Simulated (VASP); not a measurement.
Input of a VASP 6.6.1 run:

The input INCAR:

```
ALGO     = Normal         # electronic algorithm
EDIFF    = 1E-7           # SCF threshold, eV
ENCUT    = 520            # plane-wave cutoff, eV
GGA      = RE             # functional
ISIF     = 2              # what is computed and relaxed
ISMEAR   = -1             # smearing method
LASPH    = T              # aspherical terms in the spheres
LCHARG   = F              # write CHGCAR
LREAL    = F              # projectors in reciprocal space
LWAVE    = F              # write WAVECAR
NBANDS   = 25             # bands
NELM     = 60             # most SCF steps
PREC     = Accurate       # precision mode
SIGMA    = 0.1            # smearing width, eV
```

File KPOINTS:

```
k-points
0
Gamma
  10 10 15
```

File POSCAR:

```
Cr
1.0
    4.1372901096      0.0000000000      0.0000000000
   -2.0686450548      3.5829983378      0.0000000000
    0.0000000000      0.0000000000      2.2409465844
Cr
3
Direct
    0.0000000000      1.0000000000      0.0000000000
    0.3333333333      0.6666666667      0.5000000000
    0.6666666667      0.3333333333      0.5000000000
```

Potentials or basis: VASP PAW PBE potentials, release 64 (Cr_pv).

Command:

```sh
$ cat potpaw_PBE.64/Cr_pv/POTCAR > POTCAR
$ mpirun -np 1 vasp_std > vasp.out
```

**Question.** What does it give for the pressure?

**Answer.** 22.2 GPa.

**Question.** Estimate the band gap on the k mesh.

**Answer.** Zero (bands 18 and 19 overlap by 0.91 eV).

Stress tensor (GPa, compression positive):
```
21.43  0.00  0.00
 0.00 21.43  0.00
 0.00  0.00 23.67
```

Caveat: the cell stands under pressure; the PAW data sets were made with another functional, which shifts forces and pressure a little; the run has no spin polarisation. Spin polarisation is off, so any magnetic state and its effect on volume and gap are missing.

The revPBE single point behind this (3 atoms in its input) needed 32 s of wall time on one MPI rank of Intel Xeon 6975P-C (Granite Rapids). The host was shared, so the time is rough.
